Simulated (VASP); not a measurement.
# GaAs (F-43m) in VASP: further runs

Aim: see how the results for GaAs move with the level of theory and the settings. Levels: r2SCAN50, HSE06. Tasks: single point.

Program: VASP 6.6.1. These are calculated values, not measurements. Logs are shortened: lines on timing, memory, paths and dates and some standing lists are left out, and cuts for length are marked.

**Measured values to compare with.**

“Evidence of valence band perturbations in GaAsN/GaAs(001): A combined variable-angle spectroscopic ellipsometry and modulated photoreflectance investigation”, 2008, arxiv:0805.2212 reports, for a bulk crystal of GaAs at 300 K: band gap 1.412 ± 0.01 eV (direct).

How close the calculation comes is told below.

### Step 1. The cell of the first run

The structure is cubic, space group F-43m (No. 216). The conventional cell has a = 5.577 Å, b = 5.577 Å, c = 5.577 Å, α = 90.00°, β = 90.00°, γ = 90.00°. Within 3.2 Å of As (site symmetry -43m) lie 4 Ga at 2.42 Å. Ga (site symmetry -43m) has 4 As at 2.42 Å within 3.2 Å.

### Step 2. Single point, r2SCAN50

POSCAR reads:

```
GaAs
1.0
    0.0000000000      2.7886446409      2.7886446409
    2.7886446409      0.0000000000      2.7886446409
    2.7886446409      2.7886446409      0.0000000000
As Ga
1 1
Direct
    0.7500000000      0.7500000000      0.7500000000
    0.0000000000      0.0000000000      0.0000000000
```

INCAR.step1 reads:

```
PREC = Accurate
ENCUT = 440
EDIFF = 1E-5
ISMEAR = -1
SIGMA = 0.05
LREAL = False
LASPH = True
NELM = 120
ALGO = Normal
ISIF = 2
LWAVE = True
LCHARG = False
GGA = PE
NBANDS = 21
GGA_COMPAT = False
```

INCAR.step2 reads:

```
PREC = Accurate
ENCUT = 440
EDIFF = 1E-6
ISMEAR = -1
SIGMA = 0.05
LREAL = False
LASPH = True
NELM = 120
ALGO = Normal
ISIF = 2
LWAVE = False
LCHARG = False
METAGGA = R2SCAN
LHFCALC = True
AEXX = 0.5
LMIXTAU = True
PRECFOCK = Normal
ISTART = 1
NBANDS = 21
GGA_COMPAT = False
```

KPOINTS reads:

```
regular mesh
0
Gamma
  4 4 4
```

Potentials or basis: VASP PAW PBE potentials, release 64 (As_d, Ga_d).

Launch:

```sh
> cat potpaw_PBE.64/As_d/POTCAR potpaw_PBE.64/Ga_d/POTCAR > POTCAR
> cp INCAR.step1 INCAR
> mpirun -np 1 vasp_std > vasp.out
> cp INCAR.step2 INCAR
> mpirun -np 1 vasp_std > vasp.out
```

OUTCAR:

```text
PREC = Accurate
   ENCUT = 440
   EDIFF = 1E-6
   ISMEAR = -1
   LREAL = False
   LASPH = True
   NELM = 120
   ISIF = 2
   METAGGA = R2SCAN
   LHFCALC = True
   AEXX = 0.5
   PRECFOCK = Normal
   ISTART = 1

 ion  position               nearest neighbor table
   1  0.750  0.750  0.750-   2 2.42   2 2.42   2 2.42   2 2.42
   2  0.000  0.000  0.000-   1 2.42   1 2.42   1 2.42   1 2.42

  LATTYP: Found a face centered cubic cell.
 ALAT       =     5.5772892818

  Lattice vectors:

 A1 = (   0.0000000000,   2.7886446409,   2.7886446409)
 A2 = (   2.7886446409,   0.0000000000,   2.7886446409)
 A3 = (   2.7886446409,   2.7886446409,   0.0000000000)

Analysis of symmetry for initial positions (statically):
=====================================================================
 Subroutine PRICEL returns:
 Original cell was already a primitive cell.

 Routine SETGRP: Setting up the symmetry group for a
 face centered cubic supercell.

 Subroutine GETGRP returns: Found 24 space group operations
 (whereof 24 operations were pure point group operations)
 out of a pool of 48 trial point group operations.

The static configuration has the point symmetry T_d .

Analysis of symmetry for dynamics (positions and initial velocities):
=====================================================================
 Subroutine PRICEL returns:
 Original cell was already a primitive cell.

 Routine SETGRP: Setting up the symmetry group for a
 face centered cubic supercell.

 Subroutine GETGRP returns: Found 24 space group operations
 (whereof 24 operations were pure point group operations)
 out of a pool of 48 trial point group operations.

The dynamic configuration has the point symmetry T_d .

 Subroutine INISYM returns: Found 24 space group operations
 (whereof 24 operations are pure point group operations),
 and found     1 'primitive' translations

----------------------------------------------------------------------------------------

                                     Primitive cell

  volume of cell :      43.3720

  direct lattice vectors                    reciprocal lattice vectors
     0.000000000  2.788644641  2.788644641    -0.179298571  0.179298571  0.179298571
     2.788644641  0.000000000  2.788644641     0.179298571 -0.179298571  0.179298571
     2.788644641  2.788644641  0.000000000     0.179298571  0.179298571 -0.179298571

  length of vectors
     3.943739072  3.943739072  3.943739072     0.310554235  0.310554235  0.310554235

  position of ions in fractional coordinates (direct lattice)
     0.750000000  0.750000000  0.750000000
     0.000000000  0.000000000  0.000000000

  ion indices of the primitive-cell ions
   primitive index   ion index
                 1           1
                 2           2

----------------------------------------------------------------------------------------

 KPOINTS: regular mesh

Automatic generation of k-mesh.
 Grid dimensions read from file:
 generate k-points for:    4    4    4

 Generating k-lattice:

  Cartesian coordinates                     Fractional coordinates (reciprocal lattice)
    -0.044824643  0.044824643  0.044824643     0.250000000  0.000000000  0.000000000
     0.044824643 -0.044824643  0.044824643     0.000000000  0.250000000  0.000000000
     0.044824643  0.044824643 -0.044824643     0.000000000  0.000000000  0.250000000

  Length of vectors
     0.077638559  0.077638559  0.077638559

  Shift w.r.t. Gamma in fractional coordinates (k-lattice)
     0.000000000  0.000000000  0.000000000

 Subroutine IBZKPT returns following result:
 ===========================================

 Found      8 irreducible k-points:

 Following reciprocal coordinates:
            Coordinates               Weight
  0.000000  0.000000  0.000000      1.000000
  0.250000  0.000000  0.000000      8.000000
  0.500000  0.000000  0.000000      4.000000
  0.250000  0.250000  0.000000      6.000000
  0.500000  0.250000  0.000000     24.000000
 -0.250000  0.250000  0.000000     12.000000
  0.500000  0.500000  0.000000      3.000000
 -0.250000  0.500000  0.250000      6.000000
   k-points           NKPTS =      8   k-points in BZ     NKDIM =     64   number of bands    NBANDS=     21
   number of dos      NEDOS =    301   number of ions     NIONS =      2
   total plane-waves  NPLWV =  21952
   dimension x,y,z NGX =    28 NGY =   28 NGZ =   28
   dimension x,y,z NGXF=    56 NGYF=   56 NGZF=   56
   ions per type =               1   1
   NGX,Y,Z   is equivalent  to a cutoff of  11.80, 11.80, 11.80 a.u.
   NGXF,Y,Z  is equivalent  to a cutoff of  23.61, 23.61, 23.61 a.u.
 SYSTEM =  unknown system
   PREC   = accura    normal or accurate (medium, high low for compatibility)
   ISTART =      1    job   : 0-new  1-cont  2-samecut
   ICHARG =      0    charge: 1-file 2-atom 10-const
   ISPIN  =      1    spin polarized calculation?
   LNONCOLLINEAR =      F non collinear calculations
   LSORBIT =      F    spin-orbit coupling
   LASPH  =      T    aspherical Exc in radial PAW
   ENCUT  =  440.0 eV  32.34 Ry    5.69 a.u.   6.75  6.75  6.75*2*pi/ulx,y,z
   NELM   =    120;   NELMIN=  2; NELMDL=  0     # of ELM steps
   EDIFF  = 0.1E-05   stopping-criterion for ELM
   LREAL  =      F    real-space projection
   EDIFFG = 0.1E-04   stopping-criterion for IOM
   NSW    =      0    number of steps for IOM
   IBRION =     -1    ionic relax: 0-MD 1-quasi-New 2-CG
   NFREE  =      0    steps in history (QN), initial steepest desc. (CG)
   ISIF   =      2    stress and relaxation
   ISYM   =      3    0-nonsym 1-usesym 2-fastsym
   POTIM  = 0.5000    time-step for ionic-motion
   TEBEG  =    0.0;   TEEND  =   0.0 temperature during run
   PSTRESS=    0.0 pullay stress
   NELECT =      28.0000    total number of electrons
   NUPDOWN=      -1.0000    fix difference up-down
   EMIN   =  10.00;   EMAX   =-10.00  energy-range for DOS
   EFERMI =   0.00;   METHOD = LEGACY
   ISMEAR =    -1;   SIGMA  =   0.05  broadening in eV -4-tet -1-fermi 0-gaus
   EFERMI_NEDOS =   21; number of points for ismear=-14 and -15
   IALGO  =     38    algorithm
   IMIX   =      1    mixing-type and parameters
     AMIX     =   0.40;   BMIX     =  1.00
     AMIX_MAG =   1.60;   BMIX_MAG =  1.00
  volume/ion in A,a.u.               =      21.69       146.34
  Fermi-wavevector in a.u.,A,eV,Ry     =   1.414895  2.673765 27.237897  2.001929
  Thomas-Fermi vector in A             =   2.536390
   LORBIT       =      0    0 simple, 1 ext, 2 COOP (PROOUT), +10 PAW based schemes
   METAGGA = R2SCAN    functional components
   LHFCALC =     T    Hartree Fock is set to
   PRECFOCK=normal    Normal, Fast or Accurate (Low or Medium for compatibility)
   ENCUT4O =  -1.0   cutoff for four orbital integrals eV
   NKREDX  =     1    reduce k-point grid by
   NKREDY  =     1    reduce k-point grid by
   NKREDZ  =     1    reduce k-point grid by
   AEXX    =    0.5000 exact exchange contribution
   HFSCREEN=    0.0000 screening length (either q_TF or 0.3 A-1)
   HFSCREENC=   0.0000 screening length for correlation (either q_TF or 0.3 A-1)
   ENCUTFOCK=  -1.0 apply spherical cutoff to Coloumb kernel
   IVDW    =     0    specifies the selected vdW correction
   LEPSILON=     F    determine dielectric tensor
   LRPA    =     F    only Hartree local field effects (RPA)
 non-spin polarized calculation
  energy-cutoff  :      440.00
  volume of cell :       43.37
 maximum number of plane-waves:       934
 NGX is ok and might be reduce to    28

 number of electron      28.0000012 magnetization

 Free energy of the ion-electron system (eV)
  ---------------------------------------------------
  ext. energy  EPLUGINS =         0.00000000
  ---------------------------------------------------
  free energy    TOTEN  =       -23.33328879 eV

  energy without entropy =      -23.33328879  energy(sigma->0) =      -23.33328879

 E-fermi :   2.9578     XC(G=0):  -6.0876

 val. band max:        1.8491127858   @ k =   0.0000   0.0000   0.0000
 cond. band min:       5.9981966389   @ k =   0.5000   0.5000   0.0000
 fundamental gap:      4.1490838532
 Fermi energy:         2.9577517550

 k-point     1 :       0.0000    0.0000    0.0000
  band No.  band energies     occupation
      1     -40.7387      2.00000
      2     -40.7387      2.00000
      3     -40.7387      2.00000
      4     -40.7241      2.00000
      5     -40.7241      2.00000
      6     -18.5108      2.00000
[... 13 lines left out ...]
     20      15.8472      0.00000
     21      15.8472      0.00000

 k-point     2 :       0.2500    0.0000    0.0000
  band No.  band energies     occupation
      1     -40.7385      2.00000
      2     -40.7383      2.00000
      3     -40.7383      2.00000
      4     -40.7239      2.00000
      5     -40.7239      2.00000
      6     -18.5328      2.00000
[... 13 lines left out ...]
     20      14.5410      0.00000
     21      14.5410      0.00000

 k-point     3 :       0.5000    0.0000    0.0000
  band No.  band energies     occupation
      1     -40.7382      2.00000
      2     -40.7378      2.00000
      3     -40.7378      2.00000
      4     -40.7237      2.00000
      5     -40.7237      2.00000
      6     -18.5544      2.00000
[... 13 lines left out ...]
     20      18.1206      0.00000
     21      18.1206      0.00000

 k-point     4 :       0.2500    0.2500    0.0000
  band No.  band energies     occupation
      1     -40.7391      2.00000
      2     -40.7378      2.00000
      3     -40.7378      2.00000
      4     -40.7242      2.00000
      5     -40.7237      2.00000
      6     -18.5506      2.00000
[... 13 lines left out ...]
     20      17.0321      0.00000
     21      17.5823      0.00000

 k-point     5 :       0.5000    0.2500    0.0000
  band No.  band energies     occupation
      1     -40.7387      2.00000
      2     -40.7374      2.00000
      3     -40.7373      2.00000
      4     -40.7240      2.00000
      5     -40.7234      2.00000
      6     -18.5667      2.00000
[... 13 lines left out ...]
     20      18.2472      0.00000
     21      18.7676      0.00000

 k-point     6 :      -0.2500    0.2500    0.0000
  band No.  band energies     occupation
      1     -40.7383      2.00000
      2     -40.7378      2.00000
      3     -40.7378      2.00000
      4     -40.7238      2.00000
      5     -40.7238      2.00000
      6     -18.5542      2.00000
[... 13 lines left out ...]
     20      16.5128      0.00000
     21      18.9415      0.00000

 k-point     7 :       0.5000    0.5000    0.0000
  band No.  band energies     occupation
      1     -40.7395      2.00000
      2     -40.7368      2.00000
      3     -40.7368      2.00000
      4     -40.7243      2.00000
      5     -40.7232      2.00000
      6     -18.5854      2.00000
[... 13 lines left out ...]
     20      19.6333      0.00000
     21      19.6388      0.00000

 k-point     8 :      -0.2500    0.5000    0.2500
  band No.  band energies     occupation
      1     -40.7384      2.00000
      2     -40.7378      2.00000
      3     -40.7368      2.00000
      4     -40.7240      2.00000
      5     -40.7234      2.00000
      6     -18.5715      2.00000
[... 13 lines left out ...]
     20      18.8047      0.00000
     21      19.6284      0.00000

------------------------ aborting loop because EDIFF is reached ----------------------------------------

  FORCE on cell =-STRESS in cart. coord.  units (eV):
  Direction    XX          YY          ZZ          XY          YZ          ZX
  --------------------------------------------------------------------------------------
  -------------------------------------------------------------------------------------
  Total        0.5766727      0.5766727      0.5766727      0.0000000      0.0000000     -0.0000000
  in kB       21.3024924     21.3024924     21.3024924      0.0000000      0.0000000     -0.0000000
  external PRESSURE =      21.3024924 kB  Pullay stress =       0.0000000 kB

 VOLUME and BASIS-vectors are now :
 -----------------------------------------------------------------------------
  energy-cutoff  :      440.00
  volume of cell :       43.37
      direct lattice vectors                 reciprocal lattice vectors
     0.000000000  2.788644641  2.788644641    -0.179298571  0.179298571  0.179298571
     2.788644641  0.000000000  2.788644641     0.179298571 -0.179298571  0.179298571
     2.788644641  2.788644641  0.000000000     0.179298571  0.179298571 -0.179298571

 POSITION                                       TOTAL-FORCE (eV/Angst)
 -----------------------------------------------------------------------------------
      4.18297      4.18297      4.18297         0.000000      0.000000      0.000000
      0.00000      0.00000      0.00000        -0.000000     -0.000000     -0.000000
 -----------------------------------------------------------------------------------
    total drift:                                0.000013      0.000026      0.000018

  FREE ENERGIE OF THE ION-ELECTRON SYSTEM (eV)
  ---------------------------------------------------
  free  energy   TOTEN  =       -23.3332887899 eV

  energy  without entropy=      -23.3332887899  energy(sigma->0) =      -23.33328879
```

It took 20 min on 1 thread of Intel Xeon Platinum 8259CL at 2.50GHz (Skylake/Cascade Lake), shared host; peak memory 0.18 GiB.

What came out:

```yaml
Free_energy: -23.3333 eV
Pressure: 2.1 GPa
Band_gap_on_the_k_mesh: 4.15 eV (least direct gap 4.31 eV)
```

Caveat: the k points lie up to 0.49 Å⁻¹ apart; the PAW data sets were made with another functional, which shifts forces and pressure a little. A k mesh can miss the band edges.

(Continued in part 2 of 2.)
